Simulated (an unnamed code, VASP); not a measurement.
## One calculation of SiGe2, two programs

```
CELL_PARAMETERS angstrom
0.00000 3.11035 3.11035
3.11035 0.00000 3.11035
3.11035 3.11035 0.00000
ATOMIC_POSITIONS crystal
Si 0.00000 0.00000 0.00000
Ge 0.75000 0.75000 0.75000
Ge 0.25000 0.25000 0.25000
```

Alike in both runs: task relaxation of cell and atoms; functional PBE; k mesh 12 × 12 × 12; occupations fermi-dirac, width 0.15 eV; no spin polarisation.

|  | VASP | unnamed code |
| --- | --- | --- |
| version | VASP 6.6.1 | unnamed code |
| potentials or method | VASP PAW PBE potentials, release 64 (Si, Ge_d) | scalar-relativistic, plane waves, PAW |
| plane-wave cutoff (eV) | 600 | 420 |
| valence electrons in the cell | 32 | 32 |

The unnamed code gave:

- gap on the k mesh at the Fermi level, each at its own relaxed structure (eV): none
- relaxed volume (Å³/atom): 20.06
- relaxed length of the cell vector where the two differ most in proportion (Å): 4.398

Question: Which values does VASP return?

Answer: gap on the k mesh at the Fermi level, each at its own relaxed structure (eV): none; relaxed volume (Å³/atom): 20.05; relaxed length of the cell vector where the two differ most in proportion (Å): 4.398.

A gap of «none» marks a metal or a gap that the smearing closes.
